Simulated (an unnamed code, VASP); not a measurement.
# One calculation of CdSe, two programs

The input INCAR:

```
SYSTEM = CdSe
PREC = Accurate
ENCUT = 520
EDIFF = 1E-6
ISMEAR = -1
SIGMA = 0.02
LREAL = .FALSE.
LASPH = .TRUE.
NELM = 60
ALGO = Normal
ISIF = 2
LWAVE = .FALSE.
LCHARG = .FALSE.
GGA = PE
NBANDS = 26
```

Contents of KPOINTS:

```
regular mesh
0
G
  6 6 4
  0 0 0
```

POSCAR

```
CdSe
1.0
    4.0631290833      0.0000000000      0.0000000000
   -2.0315645416      3.5187730050      0.0000000000
    0.0000000000      0.0000000000      6.6971277659
Cd Se
2 2
Direct
    0.0000000000      0.0000000000      0.0000000000
    0.0000000000      0.0000000000      0.5000000000
    0.3333333333      0.6666666667      0.2500000000
    0.6666666667      0.3333333333      0.7500000000
```

Input for the unnamed code:

```yaml
crystal:
  lattice:
    - [4.0631290833, 0.0, 0.0]
    - [-2.0315645416, 3.518773005, 0.0]
    - [0.0, 0.0, 6.6971277659]
  atoms:
    - { symbol: Cd, position: [0.0, 0.0, 0.0] }
    - { symbol: Cd, position: [0.0, 0.0, 0.5] }
    - { symbol: Se, position: [0.3333333333, 0.6666666667, 0.25] }
    - { symbol: Se, position: [0.6666666667, 0.3333333333, 0.75] }
kpoints:
  mp_grid: { grid: [6, 6, 4] }
hamiltonian:
  xc: pbe
scf:
  occupations: { method: fermi_dirac, width: 0.02 }
  n_extra_bands: 5
output:
  forces: true
  stress: true
  eigenvalues: true
```

Alike in both runs: task single point; functional PBE; k mesh 6 × 6 × 4; occupations fermi-dirac, width 0.02 eV; no spin polarisation.

```csv
,VASP,unnamed code
version,VASP 6.6.1,unnamed code
potentials or method,"VASP PAW PBE potentials, release 64 (Cd, Se)","plane waves, PAW"
plane-wave cutoff (eV),520,420
valence electrons in the cell,36,72
```

VASP gave:

| Property | Result |
| --- | --- |
| pressure (GPa) | 0.4 |

Question: Which values does the unnamed code return?

Answer: Pressure (GPa): 0.1.

VASP's potentials hold 36 valence electrons a cell and the unnamed code's 72, so a difference there can come from the potentials and not from the codes.

How long it took:

|  | unnamed code | VASP |
| --- | --- | --- |
| wall time | 1.7 s | not given |
| run on | 2 threads | 1 core |
| processor | Arm Neoverse V2 | AMD EPYC 9R14 (Zen 4) |
| launch command | `dft run input.yaml --threads 2 --pin off --max-ram 2764MiB --backend cpu --events-out ev --progress --plain --runs-dir out` | `mpirun -np 1 vasp_std > vasp.out` |

Each run was timed once on a shared host, so it is rough. A time includes anything else that the run computed. The unnamed code was a development build. These times show the scale of the cost.
